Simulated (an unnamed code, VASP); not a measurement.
Si in VASP and in the unnamed code

Contents of INCAR:

```
SYSTEM = Si
PREC = Accurate ; ENCUT = 520
EDIFF = 1E-7 ; ISMEAR = 0
SIGMA = 0.02 ; LREAL = .FALSE.
LASPH = .TRUE. ; NELM = 60
ALGO = Normal ; ISIF = 2
LWAVE = .FALSE. ; LCHARG = .FALSE.
GGA = PS ; NBANDS = 16
```

Contents of KPOINTS:

```
Automatic mesh
0
G
  10 10 8
  0 0 0
```

The input POSCAR:

```
Si
1.0
    2.7169170808      2.7169170808      0.0000000000
   -2.7169170808      2.7169170808      0.0000000000
    0.0000000000      0.0000000000      5.4338341616
Si
4
Direct
    0.0000000000      0.5000000000      0.2500000000
    0.0000000000      0.0000000000      0.5000000000
    0.5000000000      0.0000000000      0.7500000000
    0.5000000000      0.5000000000      0.0000000000
```

Input for the unnamed code:

```yaml
crystal:
  lattice:
    - [2.7169170808, 2.7169170808, 0.0]
    - [-2.7169170808, 2.7169170808, 0.0]
    - [0.0, 0.0, 5.4338341616]
  atoms:
    - { symbol: Si, position: [0.0, 0.5, 0.25] }
    - { symbol: Si, position: [0.0, 0.0, 0.5] }
    - { symbol: Si, position: [0.5, 0.0, 0.75] }
    - { symbol: Si, position: [0.5, 0.5, 0.0] }
basis:
  ecutwfc: 420
kpoints:
  mp_grid: { grid: [10, 10, 8] }
  band_path: { path: [VBM, CBM], npoints: 2 }
hamiltonian:
  xc: pbesol
scf:
  occupations: { method: gaussian, width: 0.02 }
output:
  forces: true
  stress: true
  eigenvalues: true
checkpoint:
  read: start.run
  write: ck
  compress: false
  write_wavefunctions: false
  write_every: 100000
```

Alike in both runs: task single point; functional PBEsol; k mesh 10 × 10 × 8; occupations gaussian, width 0.02 eV; no spin polarisation.

```csv
,VASP,unnamed code
version,VASP 6.6.1,unnamed code
potentials or method,"VASP PAW PBE potentials, release 64 (Si)","scalar-relativistic, plane waves, PAW"
plane-wave cutoff (eV),520,420
valence electrons in the cell,16,16
```

|  | VASP | unnamed code | unnamed code less VASP |
| --- | --- | --- | --- |
| gap on the k mesh at the Fermi level (eV) | 0.46 | 0.47 | +0.005 |
| least direct gap on the mesh (eV) | 0.59 | 0.60 | +0.005 |
| pressure (GPa) | 0.1 | 0.0 | -0.10 |

VASP's potentials were made for PBE, not for PBEsol.
